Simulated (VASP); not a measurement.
Runs of VASP 6.6.1 on Al2Cu. The structure is that of space group Fm-3m (No. 225), or close to it. The cells are those of the table. 

| task | cell | k mesh | cutoff (eV) | smearing | gap on the mesh (eV) | pressure (GPa) |
| --- | --- | --- | --- | --- | --- | --- |
| single point | a = 4.037 Å, angles 120.0, 120.0, 90.0°, 3 atoms | 14 × 14 × 14 | 520 | fermi-dirac 0.15 eV | none | -1.8 |
| single point | a = 3.927 Å, angles 120.0, 120.0, 90.0°, 3 atoms | 16 × 16 × 16 | 520 | fermi-dirac 0.15 eV | none | 8.8 |
| single point | a = 4.010 Å, angles 120.0, 120.0, 90.0°, 3 atoms | 14 × 14 × 14 | 520 | fermi-dirac 0.15 eV | none | 0.3 |
| relaxation of cell and atoms | relaxed to 8 GPa from a = 3.927 Å, angles 120.0, 120.0, 90.0°, 3 atoms | 16 × 16 × 16 | 600 | fermi-dirac 0.15 eV | none | 8.0 |
| single point | a = 3.870 Å, angles 120.0, 120.0, 90.0°, 3 atoms | 16 × 16 × 16 | 520 | fermi-dirac 0.15 eV | none | (a) |
| single point | a = 4.046 Å, angles 119.8, 119.8, 90.4°, 3 atoms | 6 × 6 × 6 | 520 | gaussian 0.1 eV | none | -3.1 |
| relaxation of cell and atoms | relaxed to 15 GPa from a = 3.927 Å, angles 120.0, 120.0, 90.0°, 3 atoms | 16 × 16 × 16 | 600 | fermi-dirac 0.15 eV | none | 15.0 |
| single point | a = 4.010 Å, angles 120.0, 120.0, 90.0°, 3 atoms | 14 × 14 × 14 | 520 | gaussian 0.1 eV | none | 0.3 |

Alike in all rows: level LDA; potentials or basis VASP PAW LDA potentials, release 64 (Al, Cu); no spin polarisation.

Q: Fill in the values left out.

A: (a) 15.2.

Caveats: the cell stands under pressure (at least some runs); the cell is relaxed towards a set pressure, so the run minimises the enthalpy, not the energy (at least some runs); the cell stands under tension (at least some runs).

A gap of «none» marks levels without a gap at the run's occupations.

Wall times with 3 atoms in the input: LDA single point (6 runs), 28 s to 4 min each; LDA cell relaxation (2 runs), 7.4 to 17 min each. They ran on one MPI rank of Intel Xeon Platinum 8259CL (Skylake/Cascade Lake). Launch command: `mpirun -np 1 vasp_std > vasp.out`. Each time covers all that its run computed. The hosts were shared, so the times are rough.
